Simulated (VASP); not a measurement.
Tl2Se:

```xyz
3
Lattice="3.6046 0.0000 0.0000 -1.8023 3.1216 0.0000 0.0000 0.0000 8.1940" Properties=species:S:1:pos:R:3 pbc="T T T"
Tl    0.0000    0.0000    5.7750
Tl    0.0000    0.0000    2.4191
Se    0.0000    0.0000    0.0000
```

The cell was generated, and may not be a known phase.

```yaml
Program: VASP 6.6.1
Task: relaxation of cell and atoms
Functional: PBE
Potentials_or_basis: VASP PAW PBE potentials, release 64 (Tl_d, Se)
Cutoff: 500 eV
k_mesh: 5 × 5 × 2
Occupations: gaussian, width 0.15 eV
Spin: no spin polarisation
```

At the start: pressure 7.7 GPa; volume 30.73 Å³/atom.

Q: How do energy, volume and symmetry change on relaxing?

A: Over 17 steps the energy falls by 350.4 meV/atom and the volume is 28.94 Å³/atom (-5.8 %); space group P6/mmm (No. 191, to 0.1 Å) before and after.

The path:
| step | energy change (eV) | largest force (eV/Å) | pressure (GPa) | volume (Å³) |
| --- | --- | --- | --- | --- |
| 1 | 0.0000 | 2.4418 | 7.71 | 92.20 |
| 2 | -0.7548 | 0.1807 | -3.42 | 111.97 |
| 3 | -0.8389 | 0.2099 | -1.18 | 104.57 |
| 4 | -0.8460 | 0.1094 | -1.82 | 106.25 |
| 5 | -0.8460 | 0.1255 | -1.72 | 105.97 |
| 6 | -0.9303 | 0.1456 | -1.54 | 101.04 |
| 7 | -0.9720 | 0.0753 | 0.92 | 86.86 |
| 8 | -1.0140 | 0.0873 | -0.50 | 93.04 |
| 9 | -1.0144 | 0.0831 | -0.38 | 92.42 |
| 10 | -1.0197 | 0.1901 | 0.10 | 90.84 |
| 11 | -1.0198 | 0.2047 | 0.16 | 90.64 |
| 12 | -1.0257 | 0.2039 | 0.13 | 90.15 |
| 13 | -1.0421 | 0.1763 | 0.04 | 88.67 |
| 14 | -1.0255 | 0.2347 | 0.16 | 85.74 |
| 15 | -1.0468 | 0.1353 | 0.04 | 87.94 |
| 16 | -1.0477 | 0.0551 | 0.04 | 87.24 |
| 17 | -1.0513 | 0.0461 | -0.10 | 86.83 |

Final structure:
```cif
data_structure
_symmetry_space_group_name_H-M 'P 1'
_symmetry_Int_Tables_number 1
_cell_length_a 3.3230
_cell_length_b 3.3230
_cell_length_c 9.0801
_cell_angle_alpha 90.000
_cell_angle_beta 90.000
_cell_angle_gamma 120.000
_cell_volume 86.83
loop_
_atom_site_label
_atom_site_type_symbol
_atom_site_fract_x
_atom_site_fract_y
_atom_site_fract_z
_atom_site_occupancy
Tl1 Tl 0.00000 0.00000 0.67655 1
Tl2 Tl 0.00000 0.00000 0.32345 1
Se1 Se 0.00000 0.00000 0.00000 1
```

Caveat: the k points lie up to 0.44 Å⁻¹ apart in the final cell, too coarse for converged energies and pressures of a metal; the relaxation stopped at a loose force limit of 0.08 eV/Å, so its end isn't a converged minimum.

Timing: the PBE cell relaxation behind this (3 atoms in its input) took 4.1 min of wall time on one MPI rank of Intel Xeon (Emerald Rapids). Command: `mpirun -np 1 vasp_std > vasp.out`. The host was shared with other jobs, which can slow a run.
